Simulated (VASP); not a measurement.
# LaTlS2 (P1) in VASP: single point with r2SCAN

Aim: the single point of LaTlS2 with r2SCAN.

All numbers are computed with VASP 6.6.1; they aren't measurements. Logs are shortened: lines on timing, memory, paths and dates and some standing lists are left out, and cuts for length are marked.

## (1) The cell of the first run

The typed cell holds 16 atoms: a = 8.564 Å, b = 8.564 Å, c = 5.941 Å, α = 90.00°, β = 90.00°, γ = 90.00°.

## (2) Single point, r2SCAN

The input, POSCAR:

```
LaTlS2
1.0
    8.5636852803      0.0000000000      0.0000000000
    0.0000000000      8.5636852803      0.0000000000
    0.0000000000      0.0000000000      5.9412961672
Tl S La
4 8 4
Direct
    0.0004723434      0.0046059610     -0.0050283640
   -0.0079191374      0.5083111835      0.0025164543
    0.4998633018      0.0070999807     -0.0040415423
    0.4927773338      0.4895081805      0.0071316088
   -0.0120585935     -0.0122276796      0.5283370685
    0.2620306476      0.2722068740      0.0199633206
    0.0234435285      0.4827705438      0.5152904204
    0.2418190221      0.7384522893      0.0133329492
    0.4909337350     -0.0003433101      0.5039535003
    0.7559543337      0.2168156511      0.0074264939
    0.5181521570      0.5005133724      0.4864307247
    0.7438693496      0.7430952670      0.0103061686
    0.2605172805      0.2481678075      0.4988973646
    0.2462470223      0.7494247850      0.4871499280
    0.7575925303      0.2506496829      0.5009162843
    0.7518556310      0.7512946575      0.4925581755
```

The input, INCAR.step1:

```
SYSTEM = LaTlS2
PREC     = Accurate       ! precision mode
ENCUT    = 520            ! plane-wave cutoff, eV
ISMEAR   = -1             ! smearing method
SIGMA    = 0.112          ! smearing width, eV
LREAL    = Auto         
LASPH    = .TRUE.         ! aspherical terms in the spheres
NELM     = 60             ! most SCF steps
NBANDS   = 86             ! bands
GGA      = PE             ! functional
ALGO     = Normal         ! electronic algorithm
EDIFF    = 1E-4           ! SCF threshold, eV
LWAVE    = .TRUE.         ! write WAVECAR
LCHARG   = .FALSE.        ! write CHGCAR
```

The input, INCAR.step2:

```
SYSTEM = LaTlS2
PREC     = Accurate       ! precision mode
ENCUT    = 520            ! plane-wave cutoff, eV
EDIFF    = 1E-6           ! SCF threshold, eV
ISMEAR   = -1             ! smearing method
SIGMA    = 0.112          ! smearing width, eV
LREAL    = Auto         
LASPH    = .TRUE.         ! aspherical terms in the spheres
NELM     = 60             ! most SCF steps
ALGO     = Normal         ! electronic algorithm
ISIF     = 2              ! what is computed and relaxed
LWAVE    = .FALSE.        ! write WAVECAR
LCHARG   = .TRUE.         ! write CHGCAR
METAGGA  = R2SCAN         ! meta-GGA
LMIXTAU  = .TRUE.       
LELF     = .TRUE.         ! ELF
LVHAR    = .TRUE.       
NBANDS   = 86             ! bands
ISTART   = 1
```

The input, KPOINTS:

```
regular mesh
0
G
  2 2 2
  0 0 0
```

Potentials or basis: VASP PAW PBE potentials, release 64 (Tl_d, S, La).

Run with:

```
$ cat potpaw_PBE.64/Tl_d/POTCAR potpaw_PBE.64/S/POTCAR potpaw_PBE.64/La/POTCAR > POTCAR
$ cp INCAR.step1 INCAR
$ mpirun -np 1 vasp_std > vasp.out
$ cp INCAR.step2 INCAR
$ mpirun -np 1 vasp_std > vasp.out
```

OUTCAR:

```text
SYSTEM = LaTlS2
   PREC = Accurate
   ENCUT = 520
   EDIFF = 1E-6
   ISMEAR = -1
   LREAL = Auto
   LASPH = .TRUE.
   NELM = 60
   ISIF = 2
   METAGGA = R2SCAN
   ISTART = 1

 ion  position               nearest neighbor table
   1  0.000  0.005  0.995-  10 2.77   5 2.78   8 3.08  12 3.14   5 3.17   6 3.21
   2  0.992  0.508  0.003-   8 2.91   7 2.92  12 2.93   7 3.07   6 3.07  10 3.21
   3  0.500  0.007  0.996-  10 2.84   9 2.92   9 3.02   6 3.05  12 3.08   8 3.19   4 4.13
   4  0.493  0.490  0.007-   6 2.72  11 2.86   8 3.03  12 3.06  11 3.10  10 3.25   3 4.13
   5  0.988  0.988  0.528-   1 2.78  16 2.87  15 3.00  14 3.02   1 3.17  13 3.23
   6  0.262  0.272  0.020-   4 2.72  13 2.85   3 3.05   2 3.07  13 3.10   1 3.21
   7  0.023  0.483  0.515-  13 2.86   2 2.92  14 2.98  15 3.02   2 3.07
   8  0.242  0.738  0.013-  14 2.82   2 2.91   4 3.03   1 3.08  14 3.13   3 3.19
   9  0.491  1.000  0.504-  13 2.90   3 2.92  14 3.00   3 3.02  16 3.09  15 3.14
  10  0.756  0.217  0.007-   1 2.77   3 2.84  15 2.95  15 3.02   2 3.21   4 3.25
  11  0.518  0.501  0.486-   4 2.86  16 2.94  15 2.96  13 3.09   4 3.10  14 3.16
  12  0.744  0.743  0.010-  16 2.87   2 2.93   4 3.06  16 3.08   3 3.08   1 3.14
  13  0.261  0.248  0.499-   6 2.85   7 2.86   9 2.90  11 3.09   6 3.10   5 3.23
  14  0.246  0.749  0.487-   8 2.82   7 2.98   9 3.00   5 3.02   8 3.13  11 3.16
  15  0.758  0.251  0.501-  10 2.95  11 2.96   5 3.00  10 3.02   7 3.02   9 3.14
  16  0.752  0.751  0.493-  12 2.87   5 2.87  11 2.94  12 3.08   9 3.09

  LATTYP: Found a simple tetragonal cell.
 ALAT       =     8.5636852803
 C/A-ratio  =     0.6937779674

  Lattice vectors:

 A1 = (   8.5636852803,   0.0000000000,   0.0000000000)
 A2 = (   0.0000000000,   8.5636852803,   0.0000000000)
 A3 = (   0.0000000000,   0.0000000000,   5.9412961672)

Analysis of symmetry for initial positions (statically):
=====================================================================
 Subroutine PRICEL returns:
 Original cell was already a primitive cell.

 Routine SETGRP: Setting up the symmetry group for a
 simple tetragonal supercell.

 Subroutine GETGRP returns: Found  1 space group operations
 (whereof  1 operations were pure point group operations)
 out of a pool of 16 trial point group operations.

The static configuration has the point symmetry C_1 .

Analysis of symmetry for dynamics (positions and initial velocities):
=====================================================================
 Subroutine PRICEL returns:
 Original cell was already a primitive cell.

 Routine SETGRP: Setting up the symmetry group for a
 simple tetragonal supercell.

 Subroutine GETGRP returns: Found  1 space group operations
 (whereof  1 operations were pure point group operations)
 out of a pool of 16 trial point group operations.

The dynamic configuration has the point symmetry C_1 .

 Subroutine INISYM returns: Found  1 space group operations
 (whereof  1 operations are pure point group operations),
 and found     1 'primitive' translations

----------------------------------------------------------------------------------------

                                     Primitive cell

  volume of cell :     435.7151

  direct lattice vectors                    reciprocal lattice vectors
     8.563685280  0.000000000  0.000000000     0.116772157  0.000000000  0.000000000
     0.000000000  8.563685280  0.000000000     0.000000000  0.116772157  0.000000000
     0.000000000  0.000000000  5.941296167     0.000000000  0.000000000  0.168313441

  length of vectors
     8.563685280  8.563685280  5.941296167     0.116772157  0.116772157  0.168313441

  position of ions in fractional coordinates (direct lattice)
     0.000472343  0.004605961  0.994971636
     0.992080863  0.508311183  0.002516454
     0.499863302  0.007099981  0.995958458
     0.492777334  0.489508181  0.007131609
     0.987941406  0.987772320  0.528337069
     0.262030648  0.272206874  0.019963321
[... 8 lines left out ...]
     0.757592530  0.250649683  0.500916284
     0.751855631  0.751294657  0.492558176

  ion indices of the primitive-cell ions
   primitive index   ion index
                 1           1
                 2           2
                 3           3
                 4           4
                 5           5
                 6           6
[... 8 lines left out ...]
                15          15
                16          16

----------------------------------------------------------------------------------------

 KPOINTS: regular mesh

Automatic generation of k-mesh.
 Grid dimensions read from file:
 generate k-points for:    2    2    2

 Generating k-lattice:

  Cartesian coordinates                     Fractional coordinates (reciprocal lattice)
     0.058386078  0.000000000  0.000000000     0.500000000  0.000000000  0.000000000
     0.000000000  0.058386078  0.000000000     0.000000000  0.500000000  0.000000000
     0.000000000  0.000000000  0.084156720     0.000000000  0.000000000  0.500000000

  Length of vectors
     0.058386078  0.058386078  0.084156720

  Shift w.r.t. Gamma in fractional coordinates (k-lattice)
     0.000000000  0.000000000  0.000000000

 Subroutine IBZKPT returns following result:
 ===========================================

 Found      8 irreducible k-points:

 Following reciprocal coordinates:
            Coordinates               Weight
  0.000000  0.000000  0.000000      1.000000
  0.500000  0.000000  0.000000      1.000000
  0.000000  0.500000  0.000000      1.000000
  0.500000  0.500000  0.000000      1.000000
  0.000000  0.000000  0.500000      1.000000
  0.500000  0.000000  0.500000      1.000000
  0.000000  0.500000  0.500000      1.000000
  0.500000  0.500000  0.500000      1.000000
   k-points           NKPTS =      8   k-points in BZ     NKDIM =      8   number of bands    NBANDS=     86
   number of dos      NEDOS =    301   number of ions     NIONS =     16
   total plane-waves  NPLWV = 196608
   dimension x,y,z NGX =    64 NGY =   64 NGZ =   48
   dimension x,y,z NGXF=   128 NGYF=  128 NGZF=   96
   ions per type =               4   8   4
   NGX,Y,Z   is equivalent  to a cutoff of  12.42, 12.42, 13.43 a.u.
   NGXF,Y,Z  is equivalent  to a cutoff of  24.85, 24.85, 26.86 a.u.
 SYSTEM =  LaTlS2
   PREC   = accura    normal or accurate (medium, high low for compatibility)
   ISTART =      1    job   : 0-new  1-cont  2-samecut
   ICHARG =      0    charge: 1-file 2-atom 10-const
   ISPIN  =      1    spin polarized calculation?
   LNONCOLLINEAR =      F non collinear calculations
   LSORBIT =      F    spin-orbit coupling
   LASPH  =      T    aspherical Exc in radial PAW
   ENCUT  =  520.0 eV  38.22 Ry    6.18 a.u.  15.92 15.92 11.05*2*pi/ulx,y,z
   NELM   =     60;   NELMIN=  2; NELMDL=  0     # of ELM steps
   EDIFF  = 0.1E-05   stopping-criterion for ELM
   LREAL  =      T    real-space projection
   EDIFFG = 0.1E-04   stopping-criterion for IOM
   NSW    =      0    number of steps for IOM
   IBRION =     -1    ionic relax: 0-MD 1-quasi-New 2-CG
   NFREE  =      0    steps in history (QN), initial steepest desc. (CG)
   ISIF   =      2    stress and relaxation
   ISYM   =      2    0-nonsym 1-usesym 2-fastsym
   POTIM  = 0.5000    time-step for ionic-motion
   TEBEG  =    0.0;   TEEND  =   0.0 temperature during run
   PSTRESS=    0.0 pullay stress
   NELECT =     144.0000    total number of electrons
   NUPDOWN=      -1.0000    fix difference up-down
   EMIN   =  10.00;   EMAX   =-10.00  energy-range for DOS
   EFERMI =   0.00;   METHOD = LEGACY
   ISMEAR =    -1;   SIGMA  =   0.11  broadening in eV -4-tet -1-fermi 0-gaus
   EFERMI_NEDOS =   21; number of points for ismear=-14 and -15
   IALGO  =     38    algorithm
   IMIX   =      4    mixing-type and parameters
     AMIX     =   0.40;   BMIX     =  1.00
     AMIX_MAG =   1.60;   BMIX_MAG =  1.00
  volume/ion in A,a.u.               =      27.23       183.77
  Fermi-wavevector in a.u.,A,eV,Ry     =   1.131865  2.138916 17.430687  1.281119
  Thomas-Fermi vector in A             =   2.268565
   LORBIT       =      0    0 simple, 1 ext, 2 COOP (PROOUT), +10 PAW based schemes
   METAGGA = R2SCAN    functional components
   LHFCALC =     F    Hartree Fock is set to
   AEXX    =    0.0000 exact exchange contribution
   IVDW    =     0    specifies the selected vdW correction
   LEPSILON=     F    determine dielectric tensor
   LRPA    =     F    only Hartree local field effects (RPA)
 non-spin polarized calculation
  energy-cutoff  :      520.00
  volume of cell :      435.72
 maximum number of plane-waves:     11800
 NGX is ok and might be reduce to    64
   NGX = 31   NGY = 31   NGZ = 23

 number of electron     144.0000010 magnetization

 Free energy of the ion-electron system (eV)
  ---------------------------------------------------
  ext. energy  EPLUGINS =         0.00000000
  ---------------------------------------------------
  free energy    TOTEN  =      -419.05580935 eV

  energy without entropy =     -418.90956223  energy(sigma->0) =     -418.98268579

 E-fermi :   6.4772     XC(G=0):  -9.9813

 val. band max:        6.4155559669   @ k =   0.0000   0.0000   0.0000
 cond. band min:       6.5329270169   @ k =   0.0000   0.0000   0.5000
 fundamental gap:      0.1173710500
 Fermi energy:         6.4772463064

 k-point     1 :       0.0000    0.0000    0.0000
  band No.  band energies     occupation
      1     -28.5471      2.00000
      2     -28.4655      2.00000
      3     -28.4242      2.00000
      4     -28.4044      2.00000
      5     -12.1599      2.00000
      6     -12.1512      2.00000
[... 76 lines left out ...]
     83       7.8429      0.00001
     84       7.9071      0.00001

 k-point     2 :       0.5000    0.0000    0.0000
  band No.  band energies     occupation
      1     -28.5467      2.00000
      2     -28.4642      2.00000
      3     -28.4256      2.00000
      4     -28.4049      2.00000
      5     -12.0783      2.00000
      6     -12.0374      2.00000
[... 511 lines left out ...]
     83       7.8172      0.00001
     84       7.8200      0.00001

 k-point     8 :       0.5000    0.5000    0.5000
  band No.  band energies     occupation
      1     -28.5458      2.00000
      2     -28.4627      2.00000
      3     -28.4255      2.00000
      4     -28.4054      2.00000
      5     -11.9516      2.00000
      6     -11.9305      2.00000
[... 76 lines left out ...]
     83       7.8063      0.00001
     84       7.8140      0.00001
 [bands above 84 left out]

------------------------ aborting loop because EDIFF is reached ----------------------------------------

  FORCE on cell =-STRESS in cart. coord.  units (eV):
  Direction    XX          YY          ZZ          XY          YZ          ZX
  --------------------------------------------------------------------------------------
  -------------------------------------------------------------------------------------
  Total        0.7832541      0.5946767      8.4986153      0.1715678      0.2366716     -0.0102215
  in kB        2.8801206      2.1866985     31.2504414      0.6308756      0.8702702     -0.0375857
  external PRESSURE =      12.1057535 kB  Pullay stress =       0.0000000 kB

 VOLUME and BASIS-vectors are now :
 -----------------------------------------------------------------------------
  energy-cutoff  :      520.00
  volume of cell :      435.72
      direct lattice vectors                 reciprocal lattice vectors
     8.563685280  0.000000000  0.000000000     0.116772157  0.000000000  0.000000000
     0.000000000  8.563685280  0.000000000     0.000000000  0.116772157  0.000000000
     0.000000000  0.000000000  5.941296167     0.000000000  0.000000000  0.168313441

 POSITION                                       TOTAL-FORCE (eV/Angst)
 -----------------------------------------------------------------------------------
      0.00405      0.03944      5.91142         0.407927     -0.202010      0.616655
      8.49587      4.35302      0.01495        -0.074194     -0.227379      0.207539
      4.28067      0.06080      5.91728        -0.178803     -0.374967      0.192337
      4.21999      4.19199      0.04237         0.423270      0.417082     -0.311721
      8.46042      8.45897      3.13901         0.372111      0.236484     -0.654118
      2.24395      2.33109      0.11861        -0.570255     -0.609118     -0.088301
[... 8 lines left out ...]
      6.48778      2.14648      2.97609        -0.002969     -0.083349      0.043117
      6.43866      6.43385      2.92643        -0.198474     -0.101477      0.106759
 -----------------------------------------------------------------------------------
    total drift:                               -0.004635     -0.004638      0.000411

  FREE ENERGIE OF THE ION-ELECTRON SYSTEM (eV)
  ---------------------------------------------------
  free  energy   TOTEN  =      -419.0558093548 eV

  energy  without entropy=     -418.9095622334  energy(sigma->0) =     -418.98268579
```

Run time: 61 min. Hardware: 1 thread of Intel Xeon 8259CL, shared host; peak memory 0.65 GiB.

What came out:

- Free energy: -419.0558 eV
- Pressure: 1.2 GPa
- Largest force: 0.839 eV/Å
- Band gap on the k mesh: 0.01 eV (least direct gap 0.13 eV)

Forces on the atoms (eV/Å):
```
Tl   0.408 -0.202  0.617
Tl  -0.074 -0.227  0.208
Tl  -0.179 -0.375  0.192
Tl   0.423  0.417 -0.312
S    0.372  0.236 -0.654
S   -0.570 -0.609 -0.088
S   -0.468  0.365 -0.239
S    0.217 -0.007 -0.092
S    0.367 -0.087 -0.168
S   -0.228  0.658 -0.059
S   -0.279 -0.111  0.311
S    0.039  0.360 -0.116
La  -0.076 -0.095  0.066
La   0.250 -0.138  0.184
La  -0.003 -0.083  0.043
La  -0.198 -0.101  0.107
```

Caveat: the k points lie up to 0.53 Å⁻¹ apart; the smearing spreads over this small gap; the PAW data sets were made with another functional, which shifts forces and pressure a little; spin-orbit coupling is left out, which moves the levels of the heavy elements.

The gap in the log of VASP goes by the Fermi energy; the results here count the filled bands.